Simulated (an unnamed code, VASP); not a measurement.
One calculation of Ag, two programs

File POSCAR:

```
Ag
1.0
    2.9487871389      0.0000000000      0.0000000000
   -1.4743935694      2.5537245726      0.0000000000
    0.0000000000      0.0000000000      9.4669946005
Ag
4
Direct
    0.3333333333      0.6666666667      0.2500000000
    0.6666666667      0.3333333333      0.7500000000
    0.0000000000      0.0000000000      0.0000000000
    0.0000000000      0.0000000000      0.5000000000
```

Contents of INCAR.step1:

```
SYSTEM = Ag
ALGO = Normal
EDIFF = 1E-4
ENCUT = 520
GGA = PE
ISMEAR = 0
LASPH = .TRUE.
LCHARG = .FALSE.
LREAL = .FALSE.
LWAVE = .TRUE.
NBANDS = 30
NELM = 60
PREC = Accurate
SIGMA = 0.15
```

INCAR.step2

```
SYSTEM = Ag
ALGO = Normal
EDIFF = 1E-6
ENCUT = 520
ISIF = 2
ISMEAR = 0
ISTART = 1
LASPH = .TRUE.
LCHARG = .FALSE.
LMIXTAU = .TRUE.
LREAL = .FALSE.
LWAVE = .FALSE.
METAGGA = R2SCAN
NBANDS = 30
NELM = 60
PREC = Accurate
SIGMA = 0.15
```

The input KPOINTS:

```
k-points
0
G
  18 18 6
  0 0 0
```

Input for the unnamed code:

```yaml
crystal:
  lattice:
    - [2.9487871389, 0.0, 0.0]
    - [-1.4743935694, 2.5537245726, 0.0]
    - [0.0, 0.0, 9.4669946005]
  atoms:
    - { symbol: Ag, position: [0.3333333333, 0.6666666667, 0.25] }
    - { symbol: Ag, position: [0.6666666667, 0.3333333333, 0.75] }
    - { symbol: Ag, position: [0.0, 0.0, 0.0] }
    - { symbol: Ag, position: [0.0, 0.0, 0.5] }
basis:
  ecutwfc: 500
kpoints:
  mp_grid: { grid: [18, 18, 6] }
hamiltonian:
  xc: r2scan
scf:
  occupations: { method: gaussian, width: 0.15 }
output:
  forces: true
  stress: true
  eigenvalues: true
```

Change from the starting cell: strain +0.015 along x and y, +0.000 along z, atoms carried along.

Alike in both runs: task single point; functional r2SCAN; k mesh 18 × 18 × 6; occupations gaussian, width 0.15 eV; no spin polarisation.

```csv
,VASP,unnamed code
version,VASP 6.6.1,unnamed code
potentials or method,"VASP PAW PBE potentials, release 64 (Ag)","scalar-relativistic, plane waves, PAW"
plane-wave cutoff (eV),520,500
valence electrons in the cell,44,76
```

|  | VASP | unnamed code | unnamed code less VASP |
| --- | --- | --- | --- |
| gap on the k mesh at the Fermi level (eV) | none | none | - |
| pressure (GPa) | -2.6 | -2.7 | -0.08 |
| traceless stress, the component that is largest in VASP (GPa) | 0.95 | 0.94 | -0.012 |

VASP's potentials were made for PBE, not for r2SCAN. A gap of «none» marks a metal or a gap that the smearing closes. With one functional, cell and mesh, what is left measures potentials, basis and numerics. VASP's potentials hold 44 valence electrons a cell and the unnamed code's 76, so a difference there can come from the potentials and not from the codes.

Run times:

- unnamed code: 11 s of wall time on 2 threads of a virtual AMD Turin (Zen 5), started by `dft run input.yaml --threads 2 --pin off --max-ram 5120MiB --backend cpu --events-out ev --progress --plain --runs-dir out`.

Each run was timed once on a shared host, so it is rough. A time includes anything else that the run computed. The unnamed code was a development build.
